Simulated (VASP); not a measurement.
Write the native input for VASP 6.6.1 that does the following.

| Property | Result |
| --- | --- |
| Task | relaxation of cell and atoms |
| Functional | PBE |
| Potentials or basis | VASP PAW PBE potentials, release 64 (K_sv, Cl) |
| Cutoff | 500 eV |
| k mesh | 6 × 6 × 6 |
| Occupations | gaussian, width 0.02 eV |
| Spin | no spin polarisation |
| Dipole correction | no |
| Further INCAR settings | ALGO = Normal; EDIFF = 1e-07; IBRION = 2; EDIFFG = -0.01; NSW = 80; ISIF = 3 |

The structure of KCl lies in POSCAR:

```
KCl
1.0
    0.0000000000      3.1923129451      3.1923129451
    3.1923129451      0.0000000000      3.1923129451
    3.1923129451      3.1923129451      0.0000000000
K Cl
1 1
Direct
    0.0000000000      0.0000000000      0.0000000000
    0.5000000000      0.5000000000      0.5000000000
```

One way to write it, as run:

INCAR

```
  PREC = Accurate
  ENCUT = 500
  EDIFF = 1E-7
  ISMEAR = 0
  SIGMA = 0.02
  LREAL = False
  LASPH = True
  NELM = 120
  ALGO = Normal
  ISIF = 3
  LWAVE = False
  LCHARG = False
  GGA = PE
  IBRION = 2
  NSW = 80
  EDIFFG = -0.01
  GGA_COMPAT = False
  NELMIN = 4
```

KPOINTS

```
regular mesh
0
Gamma
  6 6 6
```

Potentials or basis: VASP PAW PBE potentials, release 64 (K_sv, Cl).

Command:

```console
$ cat potpaw_PBE.64/K_sv/POTCAR potpaw_PBE.64/Cl/POTCAR > POTCAR
$ mpirun -np 1 vasp_std > vasp.out
```

It gave:

```json
{
 "Pressure after relaxing": "0.0 GPa",
 "Band gap on the k mesh": "5.04 eV, direct"
}
```

Caveat: the relaxation stopped at its first step, so nothing moved.

Run time: 13 s on 1 thread of Intel(R) Xeon(R) Platinum 8488C (Sapphire Rapids), on a shared host, peak memory 0.2 GiB.
